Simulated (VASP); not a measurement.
A run of VASP 6.6.1 is set up as follows.

The input INCAR:

```
SYSTEM = H2Os
PREC     = Accurate       ! precision mode
ENCUT    = 520            ! plane-wave cutoff, eV
EDIFF    = 1E-6           ! SCF threshold, eV
ISMEAR   = 0              ! smearing method
SIGMA    = 0.1            ! smearing width, eV
LREAL    = .False.        ! projectors in reciprocal space
LASPH    = .True.         ! aspherical terms in the spheres
NELM     = 100            ! most SCF steps
ALGO     = Normal         ! electronic algorithm
ISIF     = 2              ! what is computed and relaxed
LWAVE    = .False.        ! write WAVECAR
LCHARG   = .False.        ! write CHGCAR
GGA      = PE             ! functional
NBANDS   = 19             ! bands
```

The input KPOINTS:

```
regular mesh
0
Gamma
  6 6 2
  0 0 0
```

File POSCAR:

```
H2Os
1.0
    2.5707936540     -0.0303736167     -0.0017966362
   -0.0557845103      2.6421684977      0.0027817172
   -0.3119825083     -1.0539236021      9.3370033228
H Os
4 2
Direct
    0.5918704518      0.7735590461      0.8910495167
    0.5431799128      0.4677013692      0.3786964175
    0.0751218694      0.0602909641      0.6079741694
    0.6280905626      0.8799262815      0.1595545839
    0.0529519646      0.9918704521      0.4375944971
    0.1087852386      0.8266518872      0.0251308157
```

Potentials or basis: VASP PAW PBE potentials, release 64 (H, Os).

Run with:

```sh
$ cat potpaw_PBE.64/H/POTCAR potpaw_PBE.64/Os/POTCAR > POTCAR
$ mpirun -np 1 vasp_std > vasp.out
```

Question: Predict the band gap on the k mesh.

Answer: Zero (bands 10 and 11 overlap by 4.57 eV).

Question: What does it give for the pressure?

Answer: 0.3 GPa.

Question: Predict the largest force.

Answer: 0.065 eV/Å.

Stress tensor (GPa, compression positive):
```
 0.34 -0.20 -0.02
-0.20  0.18 -0.02
-0.02 -0.02  0.32
```

Caveat: the k points lie up to 0.41 Å⁻¹ apart, too coarse for converged energies and pressures of a metal; spin-orbit coupling is left out, which moves the levels of the heavy elements.

Timing: the PBE single point behind this (6 atoms in its input) took 24 s on one MPI rank of Intel Xeon 6975P-C (Granite Rapids). The host was shared with other jobs, which can slow a run.
